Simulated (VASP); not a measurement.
# P (P6/mmm) in VASP: a series of runs

P is run at these levels: PBEsol; tasks: single point.

Everything below comes from runs of VASP 6.6.1. Logs are shortened: lines on timing, memory, paths and dates and some standing lists are left out, and cuts for length are marked.

## 1. The cell of the first run

It takes space group P6/mmm (No. 191, hexagonal). The conventional cell has a = 4.387 Å, b = 4.387 Å, c = 2.486 Å, α = 90.00°, β = 90.00°, γ = 120.00°. P (site symmetry 6/mmm) has 14 P at 2.49 to 2.82 Å within 3.3 Å. Within 3.3 Å of P (site symmetry -6m2) lie 11 P at 2.49 to 2.82 Å.

This isn't the form of P at room conditions, which is orthorhombic.

## 2. Single point, PBEsol (13.81 Å³/atom)

Input file INCAR:

```
PREC = Accurate
ENCUT = 520
EDIFF = 1E-6
ISMEAR = -1
SIGMA = 0.1
LREAL = False
LASPH = True
NELM = 80
ALGO = Normal
ISIF = 2
LWAVE = False
LCHARG = False
GGA = PS
NBANDS = 14
```

Input file KPOINTS:

```
regular mesh
0
Gamma
  9 9 14
```

Input file POSCAR:

```
P
1.0
    4.3866058531      0.0000000000      0.0000000000
   -2.1933029266      3.7989121052      0.0000000000
    0.0000000000      0.0000000000      2.4860129176
P
3
Direct
    0.0000000000      0.0000000000      0.0000000000
    0.3333333333      0.6666666667      0.5000000000
    0.6666666667      0.3333333333      0.5000000000
```

Potentials or basis: VASP PAW PBE potentials, release 64 (P).

Run with:

```console
$ cat potpaw_PBE.64/P/POTCAR > POTCAR
$ mpirun -np 1 vasp_std > vasp.out
```

OUTCAR:

```text
PREC = Accurate
   ENCUT = 520
   EDIFF = 1E-6
   ISMEAR = -1
   LREAL = False
   LASPH = True
   NELM = 80
   ISIF = 2
   GGA = PS

 ion  position               nearest neighbor table
   1  0.000  0.000  0.000-   2 2.82   3 2.82   2 2.82   3 2.82   3 2.82   3 2.82   2 2.82   2 2.82
                             3 2.82   3 2.82   2 2.82   2 2.82
   2  0.333  0.667  0.500-   3 2.53   3 2.53   3 2.53   1 2.82   1 2.82   1 2.82   1 2.82   1 2.82
                             1 2.82
   3  0.667  0.333  0.500-   2 2.53   2 2.53   2 2.53   1 2.82   1 2.82   1 2.82   1 2.82   1 2.82
                             1 2.82

  LATTYP: Found a hexagonal cell.
 ALAT       =     4.3866058531
 C/A-ratio  =     0.5667281267

  Lattice vectors:

 A1 = (   4.3866058531,   0.0000000000,   0.0000000000)
 A2 = (  -2.1933029266,   3.7989121052,   0.0000000000)
 A3 = (   0.0000000000,   0.0000000000,   2.4860129176)

Analysis of symmetry for initial positions (statically):
=====================================================================
 Subroutine PRICEL returns:
 Original cell was already a primitive cell.

 Routine SETGRP: Setting up the symmetry group for a
 hexagonal supercell.

 Subroutine GETGRP returns: Found 24 space group operations
 (whereof 24 operations were pure point group operations)
 out of a pool of 24 trial point group operations.

The static configuration has the point symmetry D_6h.

Analysis of symmetry for dynamics (positions and initial velocities):
=====================================================================
 Subroutine PRICEL returns:
 Original cell was already a primitive cell.

 Routine SETGRP: Setting up the symmetry group for a
 hexagonal supercell.

 Subroutine GETGRP returns: Found 24 space group operations
 (whereof 24 operations were pure point group operations)
 out of a pool of 24 trial point group operations.

The dynamic configuration has the point symmetry D_6h.

 Subroutine INISYM returns: Found 24 space group operations
 (whereof 24 operations are pure point group operations),
 and found     1 'primitive' translations

----------------------------------------------------------------------------------------

                                     Primitive cell

  volume of cell :      41.4277

  direct lattice vectors                    reciprocal lattice vectors
     4.386605853  0.000000000  0.000000000     0.227966686  0.131616628  0.000000000
    -2.193302927  3.798912105  0.000000000     0.000000000  0.263233255  0.000000000
     0.000000000  0.000000000  2.486012918     0.000000000  0.000000000  0.402250524

  length of vectors
     4.386605853  4.386605853  2.486012918     0.263233255  0.263233255  0.402250524

  position of ions in fractional coordinates (direct lattice)
     0.000000000  0.000000000  0.000000000
     0.333333333  0.666666667  0.500000000
     0.666666667  0.333333333  0.500000000

  ion indices of the primitive-cell ions
   primitive index   ion index
                 1           1
                 2           2
                 3           3

----------------------------------------------------------------------------------------

 KPOINTS: regular mesh

Automatic generation of k-mesh.
 Grid dimensions read from file:
 generate k-points for:    9    9   14

 Generating k-lattice:

  Cartesian coordinates                     Fractional coordinates (reciprocal lattice)
     0.025329632  0.014624070  0.000000000     0.111111111  0.000000000  0.000000000
     0.000000000  0.029248139  0.000000000     0.000000000  0.111111111  0.000000000
     0.000000000  0.000000000  0.028732180     0.000000000  0.000000000  0.071428571

  Length of vectors
     0.029248139  0.029248139  0.028732180

  Shift w.r.t. Gamma in fractional coordinates (k-lattice)
     0.000000000  0.000000000  0.000000000

 Subroutine IBZKPT returns following result:
 ===========================================

 Found     96 irreducible k-points:

 Following reciprocal coordinates:
            Coordinates               Weight
  0.000000  0.000000  0.000000      1.000000
  0.111111 -0.000000  0.000000      6.000000
  0.222222 -0.000000  0.000000      6.000000
  0.333333  0.000000  0.000000      6.000000
  0.444444 -0.000000  0.000000      6.000000
  0.111111  0.111111  0.000000      6.000000
[... 16 lines left out ...]
  0.333333  0.222222  0.071429     24.000000
  0.333333  0.333333  0.071429      4.000000
 [... further k-points ...]
   k-points           NKPTS =     96   k-points in BZ     NKDIM =     96   number of bands    NBANDS=     14
   number of dos      NEDOS =    301   number of ions     NIONS =      3
   total plane-waves  NPLWV =  23328
   dimension x,y,z NGX =    36 NGY =   36 NGZ =   18
   dimension x,y,z NGXF=    72 NGYF=   72 NGZF=   36
   ions per type =               3
   NGX,Y,Z   is equivalent  to a cutoff of  13.64, 13.64, 12.04 a.u.
   NGXF,Y,Z  is equivalent  to a cutoff of  27.29, 27.29, 24.07 a.u.
 SYSTEM =  unknown system
   PREC   = accura    normal or accurate (medium, high low for compatibility)
   ISTART =      0    job   : 0-new  1-cont  2-samecut
   ICHARG =      2    charge: 1-file 2-atom 10-const
   ISPIN  =      1    spin polarized calculation?
   LNONCOLLINEAR =      F non collinear calculations
   LSORBIT =      F    spin-orbit coupling
   LASPH  =      T    aspherical Exc in radial PAW
   ENCUT  =  520.0 eV  38.22 Ry    6.18 a.u.   8.16  8.16  4.62*2*pi/ulx,y,z
   NELM   =     80;   NELMIN=  2; NELMDL= -5     # of ELM steps
   EDIFF  = 0.1E-05   stopping-criterion for ELM
   LREAL  =      F    real-space projection
   EDIFFG = 0.1E-04   stopping-criterion for IOM
   NSW    =      0    number of steps for IOM
   IBRION =     -1    ionic relax: 0-MD 1-quasi-New 2-CG
   NFREE  =      0    steps in history (QN), initial steepest desc. (CG)
   ISIF   =      2    stress and relaxation
   ISYM   =      2    0-nonsym 1-usesym 2-fastsym
   POTIM  = 0.5000    time-step for ionic-motion
   TEBEG  =    0.0;   TEEND  =   0.0 temperature during run
   PSTRESS=    0.0 pullay stress
   NELECT =      15.0000    total number of electrons
   NUPDOWN=      -1.0000    fix difference up-down
   EMIN   =  10.00;   EMAX   =-10.00  energy-range for DOS
   EFERMI =   0.00;   METHOD = LEGACY
   ISMEAR =    -1;   SIGMA  =   0.10  broadening in eV -4-tet -1-fermi 0-gaus
   EFERMI_NEDOS =   21; number of points for ismear=-14 and -15
   IALGO  =     38    algorithm
   IMIX   =      4    mixing-type and parameters
     AMIX     =   0.40;   BMIX     =  1.00
     AMIX_MAG =   1.60;   BMIX_MAG =  1.00
  volume/ion in A,a.u.               =      13.81        93.19
  Fermi-wavevector in a.u.,A,eV,Ry     =   1.166832  2.204992 18.524276  1.361496
  Thomas-Fermi vector in A             =   2.303340
   LORBIT       =      0    0 simple, 1 ext, 2 COOP (PROOUT), +10 PAW based schemes
   GGA     = PS    functional components
   LHFCALC =     F    Hartree Fock is set to
   AEXX    =    0.0000 exact exchange contribution
   IVDW    =     0    specifies the selected vdW correction
   LEPSILON=     F    determine dielectric tensor
   LRPA    =     F    only Hartree local field effects (RPA)
 non-spin polarized calculation
  energy-cutoff  :      520.00
  volume of cell :       41.43
 maximum number of plane-waves:      1136
 NGX is ok and might be reduce to    36

 number of electron      15.0000001 magnetization

 Free energy of the ion-electron system (eV)
  ---------------------------------------------------
  ext. energy  EPLUGINS =         0.00000000
  ---------------------------------------------------
  free energy    TOTEN  =       -15.64763890 eV

  energy without entropy =      -15.59451439  energy(sigma->0) =      -15.62107664

 E-fermi :  10.4341     XC(G=0): -11.7560

 val. band max:       10.4257524911   @ k =   0.3333   0.2222   0.5000
 cond. band min:      10.4590696159   @ k =   0.3333   0.1111   0.1429
 fundamental gap:      0.0333171247
 Fermi energy:        10.4340591855

 k-point     1 :       0.0000    0.0000    0.0000
  band No.  band energies     occupation
      1      -6.4302      2.00000
      2       1.2313      2.00000
      3       1.2902      2.00000
      4       4.2671      2.00000
      5       4.2671      2.00000
      6       4.5348      2.00000
      7       4.5348      2.00000
      8      14.3037      0.00000
      9      17.1934      0.00000
     10      17.1934      0.00000
     11      17.3768      0.00000
     12      19.1197      0.00000
     13      19.1766      0.00000
     14      21.8213      0.00000

 k-point     2 :       0.1111   -0.0000    0.0000
  band No.  band energies     occupation
      1      -6.3104      2.00000
      2       0.5971      2.00000
      3       0.8969      2.00000
      4       3.4694      2.00000
      5       4.2339      2.00000
      6       5.5554      2.00000
      7       6.0132      2.00000
      8      14.4022      0.00000
      9      16.1993      0.00000
     10      16.8118      0.00000
     11      17.5892      0.00000
     12      18.9426      0.00000
     13      19.0299      0.00000
     14      21.8673      0.00000

 k-point     3 :       0.2222   -0.0000    0.0000
  band No.  band energies     occupation
      1      -5.9516      2.00000
      2      -0.8024      2.00000
      3       0.3637      2.00000
      4       2.7784      2.00000
      5       5.2388      2.00000
      6       6.9117      2.00000
      7       8.1766      2.00000
      8      14.3475      0.00000
      9      14.6957      0.00000
     10      15.6660      0.00000
     11      17.8648      0.00000
     12      18.3514      0.00000
     13      18.7751      0.00000
     14      21.6361      0.00000
[... 324 lines left out ...]
 k-point    23 :       0.3333    0.2222    0.0714
  band No.  band energies     occupation
      1      -4.0635      2.00000
      2      -3.0190      2.00000
      3      -2.0082      2.00000
      4       4.6830      2.00000
      5       6.6266      2.00000
      6       8.5801      2.00000
      7      12.3903      0.00000
      8      12.8647      0.00000
      9      13.9285      0.00000
     10      14.6657      0.00000
     11      15.5697      0.00000
     12      16.3231      0.00000
     13      18.1442      0.00000
     14      19.0892      0.00000

 k-point    24 :       0.3333    0.3333    0.0714
  band No.  band energies     occupation
      1      -3.1720      2.00000
      2      -3.1720      2.00000
      3      -3.0609      2.00000
      4       6.3033      2.00000
      5       6.6542      2.00000
      6       6.6542      2.00000
      7      13.3952      0.00000
      8      13.3952      0.00000
      9      14.1998      0.00000
     10      15.3600      0.00000
     11      15.6187      0.00000
     12      15.6187      0.00000
     13      18.0498      0.00000
     14      18.1812      0.00000

 [... further k-points ...]

------------------------ aborting loop because EDIFF is reached ----------------------------------------

  FORCE on cell =-STRESS in cart. coord.  units (eV):
  Direction    XX          YY          ZZ          XY          YZ          ZX
  --------------------------------------------------------------------------------------
  -------------------------------------------------------------------------------------
  Total       -0.0265894     -0.0265894      0.1510584      0.0000000     -0.0000000      0.0000000
  in kB       -1.0283174     -1.0283174      5.8420371      0.0000000     -0.0000000      0.0000000
  external PRESSURE =       1.2618007 kB  Pullay stress =       0.0000000 kB

 VOLUME and BASIS-vectors are now :
 -----------------------------------------------------------------------------
  energy-cutoff  :      520.00
  volume of cell :       41.43
      direct lattice vectors                 reciprocal lattice vectors
     4.386605853  0.000000000  0.000000000     0.227966686  0.131616628  0.000000000
    -2.193302927  3.798912105  0.000000000     0.000000000  0.263233255  0.000000000
     0.000000000  0.000000000  2.486012918     0.000000000  0.000000000  0.402250524

 POSITION                                       TOTAL-FORCE (eV/Angst)
 -----------------------------------------------------------------------------------
      0.00000      0.00000      0.00000         0.000000      0.000000      0.000000
     -0.00000      2.53261      1.24301        -0.000000      0.000000      0.000000
      2.19330      1.26630      1.24301         0.000000     -0.000000      0.000000
 -----------------------------------------------------------------------------------
    total drift:                               -0.000000     -0.000000     -0.000000

  FREE ENERGIE OF THE ION-ELECTRON SYSTEM (eV)
  ---------------------------------------------------
  free  energy   TOTEN  =       -15.6476388976 eV

  energy  without entropy=      -15.5945143852  energy(sigma->0) =      -15.62107664
```

Run time: 34 s. Hardware: 1 thread of Intel Xeon 8481C, shared host; peak memory 0.17 GiB.

What came out:

```
Free energy            : -15.6476 eV
Pressure               : 0.1 GPa
Band gap on the k mesh : zero (an odd number of electrons rules out a gap without spin polarisation)
```

Stress tensor (GPa, compression positive):
```
-0.10  0.00  0.00
 0.00 -0.10  0.00
 0.00  0.00  0.58
```

Caveat: the PAW data sets were made with another functional, which shifts forces and pressure a little; an odd number of electrons without spin polarisation forces a metal; a magnetic or distorted state may lie lower.

## 3. Single point, PBEsol (14.91 Å³/atom)

This run uses another cell than the first one, of 14.91 Å³/atom.

Input file INCAR:

```
SYSTEM = P
ALGO     = Normal         ! electronic algorithm
EDIFF    = 1E-6           ! SCF threshold, eV
ENCUT    = 520            ! plane-wave cutoff, eV
GGA      = PS             ! functional
ISIF     = 2              ! what is computed and relaxed
ISMEAR   = -1             ! smearing method
LASPH    = .TRUE.         ! aspherical terms in the spheres
LCHARG   = .TRUE.         ! write CHGCAR
LELF     = .TRUE.         ! ELF
LREAL    = .FALSE.        ! projectors in reciprocal space
LVHAR    = .TRUE.       
LWAVE    = .FALSE.        ! write WAVECAR
NBANDS   = 14             ! bands
NELM     = 80             ! most SCF steps
PREC     = Accurate       ! precision mode
SIGMA    = 0.1            ! smearing width, eV
```

Input file KPOINTS:

```
k-points
0
G
  9 9 14
  0 0 0
```

Input file POSCAR:

```
P
1.0
    4.5005942979      0.0000000000      0.0000000000
   -2.2502971490      3.8976289941      0.0000000000
    0.0000000000      0.0000000000      2.5506133754
P
3
Direct
    0.0000000000      0.0000000000      0.0000000000
    0.3333333333      0.6666666667      0.5000000000
    0.6666666667      0.3333333333      0.5000000000
```

Potentials or basis: VASP PAW PBE potentials, release 64 (P).

Run with:

```console
$ cat potpaw_PBE.64/P/POTCAR > POTCAR
$ mpirun -np 1 vasp_std > vasp.out
```

OUTCAR:

```text
SYSTEM = P
   EDIFF = 1E-6
   ENCUT = 520
   GGA = PS
   ISIF = 2
   ISMEAR = -1
   LASPH = .TRUE.
   LREAL = .FALSE.
   NELM = 80
   PREC = Accurate

 ion  position               nearest neighbor table
   1  0.000  0.000  0.000-   2 2.89   3 2.89   2 2.89   3 2.89   3 2.89   3 2.89   2 2.89   2 2.89
                             3 2.89   3 2.89   2 2.89   2 2.89
   2  0.333  0.667  0.500-   3 2.60   3 2.60   3 2.60   1 2.89   1 2.89   1 2.89   1 2.89   1 2.89
                             1 2.89
   3  0.667  0.333  0.500-   2 2.60   2 2.60   2 2.60   1 2.89   1 2.89   1 2.89   1 2.89   1 2.89
                             1 2.89

  LATTYP: Found a hexagonal cell.
 ALAT       =     4.5005942979
 C/A-ratio  =     0.5667281267

  Lattice vectors:

 A1 = (   4.5005942979,   0.0000000000,   0.0000000000)
 A2 = (  -2.2502971490,   3.8976289941,   0.0000000000)
 A3 = (   0.0000000000,   0.0000000000,   2.5506133754)

Analysis of symmetry for initial positions (statically):
=====================================================================
 Subroutine PRICEL returns:
 Original cell was already a primitive cell.

 Routine SETGRP: Setting up the symmetry group for a
 hexagonal supercell.

 Subroutine GETGRP returns: Found 24 space group operations
[... 187 lines left out ...]
     12      17.1628      0.00000
     13      17.2153      0.00000
     14      20.4814      0.00000
[... 377 lines left out ...]
      1      -3.6905      2.00000
      2      -3.6905      2.00000
      3      -3.5753      2.00000
      4       5.3796      2.00000
      5       5.7399      2.00000
      6       5.7399      2.00000
      7      12.0192      0.00000
      8      12.0192      0.00000
      9      12.7820      0.00000
     10      13.9111      0.00000
     11      14.1432      0.00000
     12      14.1432      0.00000
     13      16.8659      0.00000
     14      16.9840      0.00000

 [... further k-points ...]

------------------------ aborting loop because EDIFF is reached ----------------------------------------

  FORCE on cell =-STRESS in cart. coord.  units (eV):
  Direction    XX          YY          ZZ          XY          YZ          ZX
  --------------------------------------------------------------------------------------
  -------------------------------------------------------------------------------------
  Total       -1.8865389     -1.8865389     -2.1564755      0.0000000     -0.0000000      0.0000000
  in kB      -67.5555996    -67.5555996    -77.2218355      0.0000000     -0.0000000      0.0000000
  external PRESSURE =     -70.7776782 kB  Pullay stress =       0.0000000 kB

 VOLUME and BASIS-vectors are now :
 -----------------------------------------------------------------------------
  energy-cutoff  :      520.00
  volume of cell :       44.74
      direct lattice vectors                 reciprocal lattice vectors
     4.500594298  0.000000000  0.000000000     0.222192878  0.128283118  0.000000000
    -2.250297149  3.897628994  0.000000000     0.000000000  0.256566236  0.000000000
     0.000000000  0.000000000  2.550613375     0.000000000  0.000000000  0.392062556

 POSITION                                       TOTAL-FORCE (eV/Angst)
 -----------------------------------------------------------------------------------
      0.00000      0.00000      0.00000        -0.000000      0.000000      0.000000
     -0.00000      2.59842      1.27531         0.000000     -0.000000      0.000000
      2.25030      1.29921      1.27531        -0.000000      0.000000      0.000000
 -----------------------------------------------------------------------------------
    total drift:                                0.000000     -0.000000     -0.000000

  FREE ENERGIE OF THE ION-ELECTRON SYSTEM (eV)
  ---------------------------------------------------
  free  energy   TOTEN  =       -15.5716431963 eV

  energy  without entropy=      -15.5128704172  energy(sigma->0) =      -15.54225681
```

Run time: 31 s. Hardware: 1 thread of Intel Xeon 8481C, shared host; peak memory 0.19 GiB.

Results:

| Quantity | Value |
| --- | --- |
| Free energy | -15.5716 eV |
| Pressure | -7.1 GPa |
| Band gap on the k mesh | zero (an odd number of electrons rules out a gap without spin polarisation) |

Stress tensor (GPa, compression positive):
```
-6.76  0.00  0.00
 0.00 -6.76  0.00
 0.00  0.00 -7.72
```

Caveat: the cell stands under tension; the PAW data sets were made with another functional, which shifts forces and pressure a little; an odd number of electrons without spin polarisation forces a metal; a magnetic or distorted state may lie lower.

(Part 1 of 2 ends here.)

The gap in the log of VASP goes by the Fermi energy; the results here count the filled bands.